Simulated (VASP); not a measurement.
# Hg (P6/mmm) in VASP: further runs

Hg is run at these levels: PBE; tasks: single point, relaxation of cell and atoms.

All numbers are computed with VASP 6.6.1; they aren't measurements. Logs are shortened: lines on timing, memory, paths and dates and some standing lists are left out, and cuts for length are marked.

## 1. The cell of the first run

It takes space group P6/mmm (No. 191, hexagonal). Conventional cell: a = 3.273 Å, b = 3.273 Å, c = 3.058 Å, α = 90.00°, β = 90.00°, γ = 120.00°. Hg (site symmetry 6/mmm) has 8 Hg at 3.06 to 3.27 Å within 4.0 Å.

## 2. Single point, PBE

INCAR reads:

```
ALGO     = Fast           # electronic algorithm
EDIFF    = 1E-6           # SCF threshold, eV
ENCUT    = 520            # plane-wave cutoff, eV
GGA      = PE             # functional
ISIF     = 2              # what is computed and relaxed
ISMEAR   = 0              # smearing method
LASPH    = True           # aspherical terms in the spheres
LCHARG   = False          # write CHGCAR
LREAL    = False          # projectors in reciprocal space
LWAVE    = False          # write WAVECAR
NBANDS   = 12             # bands
NELM     = 100            # most SCF steps
PREC     = Accurate       # precision mode
SIGMA    = 0.1            # smearing width, eV
```

KPOINTS reads:

```
k-points
0
Gamma
  21 21 18
```

POSCAR reads:

```
Hg
1.0
    3.2729118289      0.0000000000      0.0000000000
   -1.6364559145      2.8344247882      0.0000000000
    0.0000000000      0.0000000000      3.0580501333
Hg
1
Direct
    0.0000000000      0.0000000000      0.0000000000
```

Potentials or basis: VASP PAW PBE potentials, release 64 (Hg).

Started as:

```sh
> cat potpaw_PBE.64/Hg/POTCAR > POTCAR
> mpirun -np 1 vasp_std > vasp.out
```

OUTCAR:

```text
EDIFF = 1E-6
   ENCUT = 520
   GGA = PE
   ISIF = 2
   ISMEAR = 0
   LASPH = True
   LREAL = False
   NELM = 100
   PREC = Accurate

 ion  position               nearest neighbor table
   1  0.000  0.000  0.000-

  LATTYP: Found a hexagonal cell.
 ALAT       =     3.2729118289
 C/A-ratio  =     0.9343515173

  Lattice vectors:

 A1 = (   3.2729118289,   0.0000000000,   0.0000000000)
 A2 = (  -1.6364559145,   2.8344247882,   0.0000000000)
 A3 = (   0.0000000000,   0.0000000000,   3.0580501333)

Analysis of symmetry for initial positions (statically):
=====================================================================
 Subroutine PRICEL returns:
 Original cell was already a primitive cell.

 Routine SETGRP: Setting up the symmetry group for a
 hexagonal supercell.

 Subroutine GETGRP returns: Found 24 space group operations
 (whereof 24 operations were pure point group operations)
 out of a pool of 24 trial point group operations.

The static configuration has the point symmetry D_6h.

Analysis of symmetry for dynamics (positions and initial velocities):
=====================================================================
 Subroutine PRICEL returns:
 Original cell was already a primitive cell.

 Routine SETGRP: Setting up the symmetry group for a
 hexagonal supercell.

 Subroutine GETGRP returns: Found 24 space group operations
 (whereof 24 operations were pure point group operations)
 out of a pool of 24 trial point group operations.

The dynamic configuration has the point symmetry D_6h.

 Subroutine INISYM returns: Found 24 space group operations
 (whereof 24 operations are pure point group operations),
 and found     1 'primitive' translations

----------------------------------------------------------------------------------------

                                     Primitive cell

  volume of cell :      28.3690

  direct lattice vectors                    reciprocal lattice vectors
     3.272911829  0.000000000  0.000000000     0.305538326  0.176402635  0.000000000
    -1.636455914  2.834424788  0.000000000     0.000000000  0.352805269  0.000000000
     0.000000000  0.000000000  3.058050133     0.000000000  0.000000000  0.327005757

  length of vectors
     3.272911829  3.272911829  3.058050133     0.352805269  0.352805269  0.327005757

  position of ions in fractional coordinates (direct lattice)
     0.000000000  0.000000000  0.000000000

  ion indices of the primitive-cell ions
   primitive index   ion index
                 1           1
[... 74 lines left out ...]
   EDIFFG = 0.1E-04   stopping-criterion for IOM
   NSW    =      0    number of steps for IOM
   IBRION =     -1    ionic relax: 0-MD 1-quasi-New 2-CG
   NFREE  =      0    steps in history (QN), initial steepest desc. (CG)
   ISIF   =      2    stress and relaxation
   ISYM   =      2    0-nonsym 1-usesym 2-fastsym
   POTIM  = 0.5000    time-step for ionic-motion
   TEBEG  =    0.0;   TEEND  =   0.0 temperature during run
   PSTRESS=    0.0 pullay stress
   NELECT =      12.0000    total number of electrons
   NUPDOWN=      -1.0000    fix difference up-down
   EMIN   =  10.00;   EMAX   =-10.00  energy-range for DOS
   EFERMI =   0.00;   METHOD = LEGACY
   ISMEAR =     0;   SIGMA  =   0.10  broadening in eV -4-tet -1-fermi 0-gaus
   EFERMI_NEDOS =   21; number of points for ismear=-14 and -15
   IALGO  =     68    algorithm
   IMIX   =      4    mixing-type and parameters
     AMIX     =   0.40;   BMIX     =  1.00
     AMIX_MAG =   1.60;   BMIX_MAG =  1.00
  volume/ion in A,a.u.               =      28.37       191.44
  Fermi-wavevector in a.u.,A,eV,Ry     =   1.228912  2.322306 20.547840  1.510224
  Thomas-Fermi vector in A             =   2.363819
   LORBIT       =      0    0 simple, 1 ext, 2 COOP (PROOUT), +10 PAW based schemes
   GGA     = PE    functional components
   LHFCALC =     F    Hartree Fock is set to
   AEXX    =    0.0000 exact exchange contribution
   IVDW    =     0    specifies the selected vdW correction
   LEPSILON=     F    determine dielectric tensor
   LRPA    =     F    only Hartree local field effects (RPA)
 non-spin polarized calculation
 RMM-DIIS sequential band-by-band and
 Gauss-broadening in eV      SIGMA  =   0.10
  energy-cutoff  :      520.00
  volume of cell :       28.37
 maximum number of plane-waves:       786
   NGX = 13   NGY = 13   NGZ = 11

 number of electron      12.0000000 magnetization

 Free energy of the ion-electron system (eV)
  ---------------------------------------------------
  ext. energy  EPLUGINS =         0.00000000
  ---------------------------------------------------
  free energy    TOTEN  =        -0.17187702 eV

  energy without entropy =       -0.17019633  energy(sigma->0) =       -0.17103667

 E-fermi :   1.5457     XC(G=0):  -9.8185

 val. band max:        1.5385513107   @ k =   0.1429   0.0476   0.4444
 cond. band min:       1.5486726742   @ k =   0.3810   0.1905   0.0000
 fundamental gap:      0.0101213635
 Fermi energy:         1.5456881598

 k-point     1 :       0.0000    0.0000    0.0000
  band No.  band energies     occupation
      1      -6.3483      2.00000
      2      -6.0781      2.00000
      3      -5.1965      2.00000
      4      -5.1965      2.00000
      5      -4.2919      2.00000
      6      -4.2919      2.00000
      7      11.3007      0.00000
      8      13.5724      0.00000
      9      13.5724      0.00000
     10      14.6991      0.00000
     11      15.3940      0.00000
     12      18.5957      0.00000
[... 331 lines left out ...]
 k-point    24 :       0.1905    0.0952    0.0000
  band No.  band energies     occupation
      1      -5.9835      2.00000
      2      -5.5189      2.00000
      3      -5.0799      2.00000
      4      -4.5307      2.00000
      5      -4.3693      2.00000
      6      -4.3559      2.00000
      7       7.1342      0.00000
      8       9.7088      0.00000
      9      13.0361      0.00000
     10      15.3530      0.00000
     11      16.1059      0.00000
     12      19.8661      0.00000

 [... further k-points ...]
[... 5 lines left out ...]
  --------------------------------------------------------------------------------------
  -------------------------------------------------------------------------------------
  Total        0.0282428      0.0282428      0.0392083     -0.0000000     -0.0000000      0.0000000
  in kB        1.5950488      1.5950488      2.2143423     -0.0000000     -0.0000000      0.0000000
  external PRESSURE =       1.8014799 kB  Pullay stress =       0.0000000 kB

 VOLUME and BASIS-vectors are now :
 -----------------------------------------------------------------------------
  energy-cutoff  :      520.00
  volume of cell :       28.37
      direct lattice vectors                 reciprocal lattice vectors
     3.272911829  0.000000000  0.000000000     0.305538326  0.176402635  0.000000000
    -1.636455914  2.834424788  0.000000000     0.000000000  0.352805269  0.000000000
     0.000000000  0.000000000  3.058050133     0.000000000  0.000000000  0.327005757

 POSITION                                       TOTAL-FORCE (eV/Angst)
 -----------------------------------------------------------------------------------
      0.00000      0.00000      0.00000        -0.000000      0.000000      0.000000
 -----------------------------------------------------------------------------------
    total drift:                                0.000000      0.000000     -0.000000

  FREE ENERGIE OF THE ION-ELECTRON SYSTEM (eV)
  ---------------------------------------------------
  free  energy   TOTEN  =        -0.1718770202 eV

  energy  without entropy=       -0.1701963294  energy(sigma->0) =       -0.17103667
```

OSZICAR:

```text
N       E                     dE             d eps       ncg     rms          rms(c)
DAV:   1     0.732752326828E+02    0.73275E+02   -0.64263E+03 12040   0.937E+02
DAV:   2     0.114710547576E+01   -0.72128E+02   -0.67448E+02 12608   0.222E+02
DAV:   3    -0.194917840553E+00   -0.13420E+01   -0.13413E+01 13592   0.338E+01
DAV:   4    -0.196386755813E+00   -0.14689E-02   -0.14689E-02 12976   0.119E+00
DAV:   5    -0.196389299008E+00   -0.25432E-05   -0.25433E-05 13792   0.460E-02    0.238E+00
RMM:   6    -0.173093511452E+00    0.23296E-01   -0.41548E-02 11628   0.195E+00    0.189E+00
RMM:   7    -0.171751218589E+00    0.13423E-02   -0.57360E-03 12144   0.621E-01    0.917E-01
RMM:   8    -0.171847095519E+00   -0.95877E-04   -0.86271E-04 12451   0.394E-01    0.518E-02
RMM:   9    -0.171868158659E+00   -0.21063E-04   -0.70178E-05 12840   0.816E-02    0.269E-02
RMM:  10    -0.171877421829E+00   -0.92632E-05   -0.22932E-05 12412   0.615E-02    0.830E-03
RMM:  11    -0.171877020162E+00    0.40167E-06   -0.23388E-06 10044   0.148E-02
   1 F= -.17187702E+00 E0= -.17103667E+00  d E =-.168069E-02
```

It took 42 s on 1 thread of AMD EPYC 9R45 (Zen 5), shared host; peak memory 0.23 GiB.

What came out:

| Property | Result |
| --- | --- |
| Free energy | -0.1719 eV |
| Pressure | 0.2 GPa |
| Band gap on the k mesh | zero (bands 6 and 7 overlap by 3.26 eV) |

Caveat: spin-orbit coupling is left out, which moves the levels of the heavy elements.

## 3. Relaxation of cell and atoms, PBE

INCAR reads:

```
PREC = Accurate
ENCUT = 600
EDIFF = 1E-7
ISMEAR = 0
SIGMA = 0.1
LREAL = F
LASPH = T
NELM = 80
ALGO = Fast
ISIF = 3
LWAVE = F
LCHARG = F
GGA = PE
IBRION = 2
NSW = 100
EDIFFG = -0.01
```

KPOINTS reads:

```
regular mesh
0
Gamma
  21 21 18
```

POSCAR reads:

```
Hg
1.0
    3.2734768721      0.0000000000      0.0000000000
   -1.6367384361      2.8349141299      0.0000000000
    0.0000000000      0.0000000000      3.0597237746
Hg
1
Direct
    0.0000000000      0.0000000000      0.0000000000
```

Potentials or basis: VASP PAW PBE potentials, release 64 (Hg).

Started as:

```sh
> cat potpaw_PBE.64/Hg/POTCAR > POTCAR
> mpirun -np 1 vasp_std > vasp.out
```

Run time: 1.9 min. Hardware: 1 thread of AMD EPYC 9R45 (Zen 5), shared host; peak memory 0.27 GiB.

Results (log left out):

```
Free energy                           : -0.1720 eV
Relaxed volume                        : 28.72 Å³/atom
Relaxed cell                          : a = 3.285 Å, b = 3.285 Å, c = 3.073 Å, α = 90.00°, β = 90.00°, γ = 120.00°
Space group after relaxing (to 0.1 Å) : P6/mmm (No. 191)
Energy gained by relaxing             : 0.2 meV/atom
Ionic steps                           : 3
Pressure after relaxing               : 0.0 GPa
Band gap on the k mesh                : zero (bands 6 and 7 overlap by 3.13 eV)
```

The path:
| step | energy change (eV) | largest force (eV/Å) | pressure (GPa) | volume (Å³) |
| --- | --- | --- | --- | --- |
| 1 | 0.0000 | 0.0000 | 0.19 | 28.39 |
| 2 | -0.0001 | 0.0000 | 0.10 | 28.54 |
| 3 | -0.0002 | 0.0000 | -0.01 | 28.72 |

Final structure:
```yaml
crystal:
  lattice:
    - [3.28488, 0.00000, 0.00000]
    - [-1.64244, 2.84479, 0.00000]
    - [0.00000, 0.00000, 3.07335]
  atoms:
    - { symbol: Hg, position: [0.00000, 0.00000, 0.00000] }
```

Levels at points of the mesh, in eV from the Fermi level:
| k point | band 3 | band 4 | band 5 | band 6 | band 7 | band 8 | band 9 | band 10 |
| --- | --- | --- | --- | --- | --- | --- | --- | --- |
| (0.00, 0.00, 0.00) | -6.71 | -6.71 | -5.83 | -5.83 | 9.66 | 11.94 | 11.94 | 13.13 |
| (0.00, 0.00, 0.50) | -6.60 | -6.39 | -6.39 | -2.84 | -1.39 | 15.63 | 15.96 | 16.22 |

Caveat: spin-orbit coupling is left out, which moves the levels of the heavy elements.

The gap in the log of VASP goes by the Fermi energy; the results here count the filled bands.